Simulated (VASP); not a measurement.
# V (Fd-3m) in VASP: a series of runs

V is run at these levels: revPBE; tasks: relaxation of cell and atoms, single point.

Everything below comes from runs of VASP 6.6.1. Logs are shortened: lines on timing, memory, paths and dates and some standing lists are left out, and cuts for length are marked.

## Step 1: The cell of the first run

The structure is cubic, space group Fd-3m (No. 227). Conventional cell: a = 5.305 Å, b = 5.305 Å, c = 5.305 Å, α = 90.00°, β = 90.00°, γ = 90.00°. Within 3.0 Å of V (site symmetry -43m) lie 4 V at 2.30 Å.

This isn't the form of V at room conditions, which is bcc.

## Step 2: Relaxation of cell and atoms, revPBE

The input, INCAR:

```
SYSTEM = V
PREC = Accurate
ENCUT = 500
EDIFF = 1E-7
ISMEAR = -1
SIGMA = 0.1
LREAL = .FALSE.
LASPH = .TRUE.
NELM = 120
ALGO = Normal
ISIF = 3
LWAVE = .FALSE.
LCHARG = .FALSE.
GGA = RE
IBRION = 2
NSW = 80
EDIFFG = -0.01
GGA_COMPAT = .FALSE.
NELMIN = 4
```

The input, KPOINTS:

```
regular mesh
0
G
  10 10 10
  0 0 0
```

The input, POSCAR:

```
V
1.0
    0.0000000000      2.6526688921      2.6526688921
    2.6526688921      0.0000000000      2.6526688921
    2.6526688921      2.6526688921      0.0000000000
V
2
Direct
    0.1250000000      0.1250000000      0.1250000000
    0.8750000000      0.8750000000      0.8750000000
```

Potentials or basis: VASP PAW PBE potentials, release 64 (V_sv).

Run with:

```
cat potpaw_PBE.64/V_sv/POTCAR > POTCAR
mpirun -np 1 vasp_std > vasp.out
```

OUTCAR:

```text
SYSTEM = V
   PREC = Accurate
   ENCUT = 500
   EDIFF = 1E-7
   ISMEAR = -1
   LREAL = .FALSE.
   LASPH = .TRUE.
   NELM = 120
   ISIF = 3
   GGA = RE
   IBRION = 2
   NSW = 80
   EDIFFG = -0.01
   NELMIN = 4

 ion  position               nearest neighbor table
   1  0.125  0.125  0.125-   2 2.30   2 2.30   2 2.30   2 2.30
   2  0.875  0.875  0.875-   1 2.30   1 2.30   1 2.30   1 2.30

  LATTYP: Found a face centered cubic cell.
 ALAT       =     5.3053377842

  Lattice vectors:

 A1 = (   0.0000000000,   2.6526688921,   2.6526688921)
 A2 = (   2.6526688921,   0.0000000000,   2.6526688921)
 A3 = (   2.6526688921,   2.6526688921,   0.0000000000)

Analysis of symmetry for initial positions (statically):
=====================================================================
 Subroutine PRICEL returns:
 Original cell was already a primitive cell.

 Routine SETGRP: Setting up the symmetry group for a
 face centered cubic supercell.

 Subroutine GETGRP returns: Found 48 space group operations
 (whereof 12 operations were pure point group operations)
 out of a pool of 48 trial point group operations.

The static configuration has the point symmetry D_3d.
 The point group associated with its full space group is O_h .

Analysis of symmetry for dynamics (positions and initial velocities):
=====================================================================
 Subroutine PRICEL returns:
 Original cell was already a primitive cell.

 Routine SETGRP: Setting up the symmetry group for a
 face centered cubic supercell.

 Subroutine GETGRP returns: Found 48 space group operations
 (whereof 12 operations were pure point group operations)
 out of a pool of 48 trial point group operations.

The dynamic configuration has the point symmetry D_3d.
 The point group associated with its full space group is O_h .

 Subroutine INISYM returns: Found 48 space group operations
 (whereof 12 operations are pure point group operations),
 and found     1 'primitive' translations

----------------------------------------------------------------------------------------

                                     Primitive cell

  volume of cell :      37.3318

  direct lattice vectors                    reciprocal lattice vectors
     0.000000000  2.652668892  2.652668892    -0.188489412  0.188489412  0.188489412
     2.652668892  0.000000000  2.652668892     0.188489412 -0.188489412  0.188489412
     2.652668892  2.652668892  0.000000000     0.188489412  0.188489412 -0.188489412
[... 94 lines left out ...]
   PSTRESS=    0.0 pullay stress
   NELECT =      26.0000    total number of electrons
   NUPDOWN=      -1.0000    fix difference up-down
   EMIN   =  10.00;   EMAX   =-10.00  energy-range for DOS
   EFERMI =   0.00;   METHOD = LEGACY
   ISMEAR =    -1;   SIGMA  =   0.10  broadening in eV -4-tet -1-fermi 0-gaus
   EFERMI_NEDOS =   21; number of points for ismear=-14 and -15
   IALGO  =     38    algorithm
   IMIX   =      4    mixing-type and parameters
     AMIX     =   0.40;   BMIX     =  1.00
     AMIX_MAG =   1.60;   BMIX_MAG =  1.00
  volume/ion in A,a.u.               =      18.67       125.96
  Fermi-wavevector in a.u.,A,eV,Ry     =   1.451130  2.742238 28.650842  2.105777
  Thomas-Fermi vector in A             =   2.568662
   LORBIT       =      0    0 simple, 1 ext, 2 COOP (PROOUT), +10 PAW based schemes
   GGA     = RE    functional components
   LHFCALC =     F    Hartree Fock is set to
   AEXX    =    0.0000 exact exchange contribution
   IVDW    =     0    specifies the selected vdW correction
   LEPSILON=     F    determine dielectric tensor
   LRPA    =     F    only Hartree local field effects (RPA)
 conjugate gradient relaxation of ions
 non-spin polarized calculation
  energy-cutoff  :      500.00
  volume of cell :       37.33
 maximum number of plane-waves:       962
   NGX = 13   NGY = 13   NGZ = 13

--------------------------------------- Ionic step        1  -------------------------------------------

 number of electron      26.0000013 magnetization

 Free energy of the ion-electron system (eV)
  ---------------------------------------------------
  ext. energy  EPLUGINS =         0.00000000
  ---------------------------------------------------
  free energy    TOTEN  =       -12.53689975 eV

  energy without entropy =      -12.36748064  energy(sigma->0) =      -12.45219019

------------------------ aborting loop because EDIFF is reached ----------------------------------------

  FORCE on cell =-STRESS in cart. coord.  units (eV):
  Direction    XX          YY          ZZ          XY          YZ          ZX
  --------------------------------------------------------------------------------------
  -------------------------------------------------------------------------------------
  Total        0.5935497      0.5935497      0.5935497      0.0000000      0.0000000     -0.0000000
  in kB       25.4734962     25.4734962     25.4734962      0.0000000      0.0000000     -0.0000000
  external PRESSURE =      25.4734962 kB  Pullay stress =       0.0000000 kB
[... 59 lines left out ...]
--------------------------------------- Ionic step        3  -------------------------------------------

 number of electron      25.9999995 magnetization

 Free energy of the ion-electron system (eV)
  ---------------------------------------------------
  ext. energy  EPLUGINS =         0.00000000
  ---------------------------------------------------
  free energy    TOTEN  =       -12.54819435 eV

  energy without entropy =      -12.36705246  energy(sigma->0) =      -12.45762340

 E-fermi :   5.8985     XC(G=0): -10.6023

 val. band max:        5.8908917350   @ k =   0.4000   0.1000   0.0000
 cond. band min:       5.9003298739   @ k =   0.5000   0.3000   0.0000
 fundamental gap:      0.0094381389
 Fermi energy:         5.8984823034

 k-point     1 :       0.0000    0.0000    0.0000
  band No.  band energies     occupation
      1     -57.8880      2.00000
      2     -57.3539      2.00000
      3     -31.8812      2.00000
      4     -31.8812      2.00000
      5     -31.8812      2.00000
      6     -31.1233      2.00000
[... 457 lines left out ...]
      4     -32.0304      2.00000
      5     -31.6848      2.00000
      6     -31.3345      2.00000
[... 9 lines left out ...]
     16       8.0861      0.00000
     17       8.2481      0.00000

 [... further k-points ...]

------------------------ aborting loop because EDIFF is reached ----------------------------------------

  FORCE on cell =-STRESS in cart. coord.  units (eV):
  Direction    XX          YY          ZZ          XY          YZ          ZX
  --------------------------------------------------------------------------------------
  -------------------------------------------------------------------------------------
  Total        0.0037960      0.0037960      0.0037960      0.0000000     -0.0000000      0.0000000
  in kB        0.1567732      0.1567732      0.1567732      0.0000000     -0.0000000      0.0000000
  external PRESSURE =       0.1567732 kB  Pullay stress =       0.0000000 kB
[... 17 lines left out ...]
  FREE ENERGIE OF THE ION-ELECTRON SYSTEM (eV)
  ---------------------------------------------------
  free  energy   TOTEN  =       -12.5481943471 eV

  energy  without entropy=      -12.3670524558  energy(sigma->0) =      -12.45762340

 reached required accuracy - stopping structural energy minimisation
```

OSZICAR:

```text
N       E                     dE             d eps       ncg     rms          rms(c)
DAV:   1     0.340310523868E+03    0.34031E+03   -0.16697E+04  1598   0.164E+03
DAV:   2    -0.312878227991E+01   -0.34344E+03   -0.34139E+03  1612   0.552E+02
DAV:   3    -0.131515205496E+02   -0.10023E+02   -0.98180E+01  2195   0.110E+02
[... 25 lines left out ...]
DAV:   3    -0.125482421296E+02    0.34405E-03   -0.18894E-03  1674   0.427E-01    0.100E-01
DAV:   4    -0.125481973948E+02    0.44735E-04   -0.30332E-04  1611   0.117E-01    0.102E-02
DAV:   5    -0.125481958818E+02    0.15129E-05   -0.34539E-05  1772   0.497E-02    0.126E-02
DAV:   6    -0.125481943722E+02    0.15096E-05   -0.52878E-06  1654   0.249E-02    0.430E-04
DAV:   7    -0.125481943471E+02    0.25134E-07   -0.65820E-08  1422   0.280E-03
   3 F= -.12548194E+02 E0= -.12457623E+02  d E =-.112946E-01
```

CONTCAR:

```text
V
   1.00000000000000
     0.0000000000000000    2.6868557263070461    2.6868557263070461
     2.6868557263070461    0.0000000000000000    2.6868557263070461
     2.6868557263070461    2.6868557263070461    0.0000000000000000
  V
     2
Direct
     0.1250000000000000    0.1250000000000000    0.1250000000000000
     0.8750000000000000    0.8750000000000000    0.8750000000000000

  0.00000000E+00  0.00000000E+00  0.00000000E+00
  0.00000000E+00  0.00000000E+00  0.00000000E+00
```

Run time: 2.1 min. Hardware: 1 thread of Intel Xeon (Emerald Rapids), shared host; peak memory 0.17 GiB.

Results:

```yaml
Free_energy: -12.5482 eV
Relaxed_volume: 19.40 Å³/atom
Relaxed_cell: a = 3.800 Å, b = 3.800 Å, c = 3.800 Å, α = 60.00°, β = 60.00°, γ = 60.00°
Space_group_after_relaxing_to_0.1_Å: Fd-3m (No. 227)
Energy_gained_by_relaxing: 5.6 meV/atom
Ionic_steps: 3
Pressure_after_relaxing: 0.0 GPa
Band_gap_on_the_k_mesh: zero (bands 13 and 14 overlap by 0.84 eV)
```

The path:
| step | energy change (eV) | largest force (eV/Å) | pressure (GPa) | volume (Å³) |
| --- | --- | --- | --- | --- |
| 1 | 0.0000 | 0.0000 | 2.55 | 37.33 |
| 2 | -0.0112 | 0.0000 | -0.26 | 38.96 |
| 3 | -0.0113 | 0.0000 | 0.02 | 38.79 |

Final structure:
```yaml
crystal:
  lattice:
    - [0.00000, 2.68686, 2.68686]
    - [2.68686, 0.00000, 2.68686]
    - [2.68686, 2.68686, 0.00000]
  atoms:
    - { symbol: V, position: [0.12500, 0.12500, 0.12500] }
    - { symbol: V, position: [0.87500, 0.87500, 0.87500] }
```

Caveat: the PAW data sets were made with another functional, which shifts forces and pressure a little.

(Continued in part 2 of 2.)

The gap in the log of VASP goes by the Fermi energy; the results here count the filled bands.